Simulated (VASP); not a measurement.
# InP (F-43m) in VASP: single point with r2SCAN

Aim: the single point of InP with r2SCAN.

Everything below comes from runs of VASP 6.6.1. Logs are shortened: lines on timing, memory, paths and dates and some standing lists are left out, and cuts for length are marked.

## 1. The cell of the first run

It takes space group F-43m (No. 216, cubic). The conventional cell has a = 5.908 Å, b = 5.908 Å, c = 5.908 Å, α = 90.00°, β = 90.00°, γ = 90.00°. Within 3.4 Å of In (site symmetry -43m) lie 4 P at 2.56 Å. P (site symmetry -43m) has 4 In at 2.56 Å within 3.4 Å.

## 2. Single point, r2SCAN

Contents of POSCAR:

```
InP
1.0
    0.0000000000      2.9538435986      2.9538435986
    2.9538435986      0.0000000000      2.9538435986
    2.9538435986      2.9538435986      0.0000000000
In P
1 1
Direct
    0.0000000000      0.0000000000      0.0000000000
    0.2500000000      0.2500000000      0.2500000000
```

Contents of INCAR.step1:

```
SYSTEM = InP
ALGO = Normal ; EDIFF = 1E-5
ENCUT = 550 ; GGA = PE
GGA_COMPAT = .FALSE. ; ISMEAR = 0
LASPH = .TRUE. ; LCHARG = .FALSE.
LREAL = .FALSE. ; LWAVE = .TRUE.
NBANDS = 16 ; NELM = 120
PREC = Accurate ; SIGMA = 0.02
```

Contents of INCAR.step2:

```
SYSTEM = InP
ALGO = Normal ; EDIFF = 1E-6
ENCUT = 550 ; GGA_COMPAT = .FALSE.
ISIF = 2 ; ISMEAR = 0
ISTART = 1 ; LASPH = .TRUE.
LCHARG = .FALSE. ; LMIXTAU = .TRUE.
LREAL = .FALSE. ; LWAVE = .FALSE.
METAGGA = R2SCAN ; NBANDS = 16
NELM = 120 ; PREC = Accurate
SIGMA = 0.02
```

Contents of KPOINTS:

```
k-points
0
G
  8 8 8
  0 0 0
```

Potentials or basis: VASP PAW PBE potentials, release 64 (In_d, P).

The run is started by

```console
cat potpaw_PBE.64/In_d/POTCAR potpaw_PBE.64/P/POTCAR > POTCAR
cp INCAR.step1 INCAR
mpirun -np 1 vasp_std > vasp.out
cp INCAR.step2 INCAR
mpirun -np 1 vasp_std > vasp.out
```

OUTCAR:

```text
SYSTEM = InP
   EDIFF = 1E-6
   ENCUT = 550
   ISIF = 2
   ISMEAR = 0
   ISTART = 1
   LASPH = .TRUE.
   LREAL = .FALSE.
   METAGGA = R2SCAN
   NELM = 120
   PREC = Accurate

 ion  position               nearest neighbor table
   1  0.000  0.000  0.000-   2 2.56   2 2.56   2 2.56   2 2.56
   2  0.250  0.250  0.250-   1 2.56   1 2.56   1 2.56   1 2.56

  LATTYP: Found a face centered cubic cell.
 ALAT       =     5.9076871972

  Lattice vectors:

 A1 = (   0.0000000000,   2.9538435986,   2.9538435986)
 A2 = (   2.9538435986,   0.0000000000,   2.9538435986)
 A3 = (   2.9538435986,   2.9538435986,   0.0000000000)

Analysis of symmetry for initial positions (statically):
=====================================================================
 Subroutine PRICEL returns:
 Original cell was already a primitive cell.

 Routine SETGRP: Setting up the symmetry group for a
 face centered cubic supercell.

 Subroutine GETGRP returns: Found 24 space group operations
 (whereof 24 operations were pure point group operations)
 out of a pool of 48 trial point group operations.

The static configuration has the point symmetry T_d .

Analysis of symmetry for dynamics (positions and initial velocities):
=====================================================================
 Subroutine PRICEL returns:
 Original cell was already a primitive cell.

 Routine SETGRP: Setting up the symmetry group for a
 face centered cubic supercell.

 Subroutine GETGRP returns: Found 24 space group operations
 (whereof 24 operations were pure point group operations)
 out of a pool of 48 trial point group operations.

The dynamic configuration has the point symmetry T_d .

 Subroutine INISYM returns: Found 24 space group operations
 (whereof 24 operations are pure point group operations),
 and found     1 'primitive' translations

----------------------------------------------------------------------------------------

                                     Primitive cell

  volume of cell :      51.5457

  direct lattice vectors                    reciprocal lattice vectors
     0.000000000  2.953843599  2.953843599    -0.169270980  0.169270980  0.169270980
     2.953843599  0.000000000  2.953843599     0.169270980 -0.169270980  0.169270980
     2.953843599  2.953843599  0.000000000     0.169270980  0.169270980 -0.169270980

  length of vectors
     4.177365678  4.177365678  4.177365678     0.293185937  0.293185937  0.293185937

  position of ions in fractional coordinates (direct lattice)
     0.000000000  0.000000000  0.000000000
     0.250000000  0.250000000  0.250000000

  ion indices of the primitive-cell ions
   primitive index   ion index
                 1           1
                 2           2

----------------------------------------------------------------------------------------

 KPOINTS: k-points

Automatic generation of k-mesh.
 Grid dimensions read from file:
 generate k-points for:    8    8    8

 Generating k-lattice:

  Cartesian coordinates                     Fractional coordinates (reciprocal lattice)
    -0.021158872  0.021158872  0.021158872     0.125000000  0.000000000  0.000000000
     0.021158872 -0.021158872  0.021158872     0.000000000  0.125000000  0.000000000
     0.021158872  0.021158872 -0.021158872     0.000000000  0.000000000  0.125000000

  Length of vectors
     0.036648242  0.036648242  0.036648242

  Shift w.r.t. Gamma in fractional coordinates (k-lattice)
     0.000000000  0.000000000  0.000000000

 Subroutine IBZKPT returns following result:
 ===========================================

 Found     29 irreducible k-points:

 Following reciprocal coordinates:
            Coordinates               Weight
  0.000000  0.000000  0.000000      1.000000
  0.125000  0.000000  0.000000      8.000000
  0.250000  0.000000  0.000000      8.000000
  0.375000  0.000000  0.000000      8.000000
  0.500000  0.000000  0.000000      4.000000
  0.125000  0.125000  0.000000      6.000000
[... 16 lines left out ...]
  0.500000  0.250000  0.125000     48.000000
 -0.375000  0.250000  0.125000     24.000000
 [... further k-points ...]
   k-points           NKPTS =     29   k-points in BZ     NKDIM =     29   number of bands    NBANDS=     16
   number of dos      NEDOS =    301   number of ions     NIONS =      2
   total plane-waves  NPLWV =  32768
   dimension x,y,z NGX =    32 NGY =   32 NGZ =   32
   dimension x,y,z NGXF=    64 NGYF=   64 NGZF=   64
   ions per type =               1   1
   NGX,Y,Z   is equivalent  to a cutoff of  12.73, 12.73, 12.73 a.u.
   NGXF,Y,Z  is equivalent  to a cutoff of  25.47, 25.47, 25.47 a.u.
 SYSTEM =  InP
   PREC   = accura    normal or accurate (medium, high low for compatibility)
   ISTART =      1    job   : 0-new  1-cont  2-samecut
   ICHARG =      0    charge: 1-file 2-atom 10-const
   ISPIN  =      1    spin polarized calculation?
   LNONCOLLINEAR =      F non collinear calculations
   LSORBIT =      F    spin-orbit coupling
   LASPH  =      T    aspherical Exc in radial PAW
   ENCUT  =  550.0 eV  40.42 Ry    6.36 a.u.   7.99  7.99  7.99*2*pi/ulx,y,z
   NELM   =    120;   NELMIN=  2; NELMDL=  0     # of ELM steps
   EDIFF  = 0.1E-05   stopping-criterion for ELM
   LREAL  =      F    real-space projection
   EDIFFG = 0.1E-04   stopping-criterion for IOM
   NSW    =      0    number of steps for IOM
   IBRION =     -1    ionic relax: 0-MD 1-quasi-New 2-CG
   NFREE  =      0    steps in history (QN), initial steepest desc. (CG)
   ISIF   =      2    stress and relaxation
   ISYM   =      2    0-nonsym 1-usesym 2-fastsym
   POTIM  = 0.5000    time-step for ionic-motion
   TEBEG  =    0.0;   TEEND  =   0.0 temperature during run
   PSTRESS=    0.0 pullay stress
   NELECT =      18.0000    total number of electrons
   NUPDOWN=      -1.0000    fix difference up-down
   EMIN   =  10.00;   EMAX   =-10.00  energy-range for DOS
   EFERMI =   0.00;   METHOD = LEGACY
   ISMEAR =     0;   SIGMA  =   0.02  broadening in eV -4-tet -1-fermi 0-gaus
   EFERMI_NEDOS =   21; number of points for ismear=-14 and -15
   IALGO  =     38    algorithm
   IMIX   =      4    mixing-type and parameters
     AMIX     =   0.40;   BMIX     =  1.00
     AMIX_MAG =   1.60;   BMIX_MAG =  1.00
  volume/ion in A,a.u.               =      25.77       173.92
  Fermi-wavevector in a.u.,A,eV,Ry     =   1.152838  2.178547 18.082616  1.329035
  Thomas-Fermi vector in A             =   2.289486
   LORBIT       =      0    0 simple, 1 ext, 2 COOP (PROOUT), +10 PAW based schemes
   METAGGA = R2SCAN    functional components
   LHFCALC =     F    Hartree Fock is set to
   AEXX    =    0.0000 exact exchange contribution
   IVDW    =     0    specifies the selected vdW correction
   LEPSILON=     F    determine dielectric tensor
   LRPA    =     F    only Hartree local field effects (RPA)
 non-spin polarized calculation
 Gauss-broadening in eV      SIGMA  =   0.02
  energy-cutoff  :      550.00
  volume of cell :       51.55
 maximum number of plane-waves:      1540
   NGX = 15   NGY = 15   NGZ = 15

 number of electron      18.0000009 magnetization

 Free energy of the ion-electron system (eV)
  ---------------------------------------------------
  ext. energy  EPLUGINS =         0.00000000
  ---------------------------------------------------
  free energy    TOTEN  =       -32.29769272 eV

  energy without entropy =      -32.29769272  energy(sigma->0) =      -32.29769272

 E-fermi :   4.8479     XC(G=0):  -9.7702

 val. band max:        4.7533563524   @ k =   0.0000   0.0000   0.0000
 cond. band min:       5.7830724784   @ k =   0.0000   0.0000   0.0000
 fundamental gap:      1.0297161260
 Fermi energy:         4.8478528793

 k-point     1 :       0.0000    0.0000    0.0000
  band No.  band energies     occupation
      1      -9.8582      2.00000
      2      -9.8582      2.00000
      3      -9.8582      2.00000
      4      -9.6916      2.00000
      5      -9.6916      2.00000
      6      -7.0813      2.00000
[... 8 lines left out ...]
     15      14.6375      0.00000
     16      14.6375      0.00000

 k-point     2 :       0.1250    0.0000    0.0000
  band No.  band energies     occupation
      1      -9.8779      2.00000
      2      -9.8507      2.00000
      3      -9.8507      2.00000
      4      -9.6915      2.00000
      5      -9.6915      2.00000
      6      -6.8999      2.00000
[... 8 lines left out ...]
     15      13.9958      0.00000
     16      14.5517      0.00000

 k-point     3 :       0.2500    0.0000    0.0000
  band No.  band energies     occupation
      1      -9.9226      2.00000
      2      -9.8346      2.00000
      3      -9.8346      2.00000
      4      -9.6891      2.00000
      5      -9.6891      2.00000
      6      -6.3958      2.00000
[... 8 lines left out ...]
     15      13.7768      0.00000
     16      14.3395      0.00000

 k-point     4 :       0.3750    0.0000    0.0000
  band No.  band energies     occupation
      1      -9.9642      2.00000
      2      -9.8217      2.00000
      3      -9.8217      2.00000
      4      -9.6832      2.00000
      5      -9.6832      2.00000
      6      -5.7290      2.00000
[... 8 lines left out ...]
     15      14.7520      0.00000
     16      14.7520      0.00000
[... 324 lines left out ...]
 k-point    22 :       0.3750    0.2500    0.1250
  band No.  band energies     occupation
      1      -9.9622      2.00000
      2      -9.8151      2.00000
      3      -9.8088      2.00000
      4      -9.7061      2.00000
      5      -9.6769      2.00000
      6      -5.9785      2.00000
[... 8 lines left out ...]
     15      15.4435      0.00000
     16      16.9102      0.00000

 k-point    23 :       0.5000    0.2500    0.1250
  band No.  band energies     occupation
      1      -9.9875      2.00000
      2      -9.8083      2.00000
      3      -9.7941      2.00000
      4      -9.7026      2.00000
      5      -9.6767      2.00000
      6      -5.3711      2.00000
[... 8 lines left out ...]
     15      16.1185      0.00000
     16      16.6921      0.00000

 k-point    24 :      -0.3750    0.2500    0.1250
  band No.  band energies     occupation
      1      -9.9967      2.00000
      2      -9.8070      2.00000
      3      -9.7887      2.00000
      4      -9.6972      2.00000
      5      -9.6792      2.00000
      6      -5.0389      2.00000
[... 8 lines left out ...]
     15      15.9772      0.00000
     16      16.6328      0.00000

 [... further k-points ...]

------------------------ aborting loop because EDIFF is reached ----------------------------------------

  FORCE on cell =-STRESS in cart. coord.  units (eV):
  Direction    XX          YY          ZZ          XY          YZ          ZX
  --------------------------------------------------------------------------------------
  -------------------------------------------------------------------------------------
  Total       -0.0394840     -0.0394840     -0.0394840      0.0000000      0.0000000      0.0000000
  in kB       -1.2272674     -1.2272674     -1.2272674      0.0000000      0.0000000      0.0000000
  external PRESSURE =      -1.2272674 kB  Pullay stress =       0.0000000 kB

 VOLUME and BASIS-vectors are now :
 -----------------------------------------------------------------------------
  energy-cutoff  :      550.00
  volume of cell :       51.55
      direct lattice vectors                 reciprocal lattice vectors
     0.000000000  2.953843599  2.953843599    -0.169270980  0.169270980  0.169270980
     2.953843599  0.000000000  2.953843599     0.169270980 -0.169270980  0.169270980
     2.953843599  2.953843599  0.000000000     0.169270980  0.169270980 -0.169270980

 POSITION                                       TOTAL-FORCE (eV/Angst)
 -----------------------------------------------------------------------------------
      0.00000      0.00000      0.00000        -0.000000     -0.000000     -0.000000
      1.47692      1.47692      1.47692         0.000000      0.000000      0.000000
 -----------------------------------------------------------------------------------
    total drift:                               -0.000000     -0.000000     -0.000000

  FREE ENERGIE OF THE ION-ELECTRON SYSTEM (eV)
  ---------------------------------------------------
  free  energy   TOTEN  =       -32.2976927202 eV

  energy  without entropy=      -32.2976927202  energy(sigma->0) =      -32.29769272
```

Run time: 60 s. Hardware: 1 thread of Intel Xeon 8481C, shared host; peak memory 0.2 GiB.

What came out:

```
Free energy            : -32.2977 eV
Pressure               : -0.1 GPa
Band gap on the k mesh : 1.03 eV
```

Caveat: the PAW data sets were made with another functional, which shifts forces and pressure a little; spin-orbit coupling is left out, which moves the levels of the heavy elements.
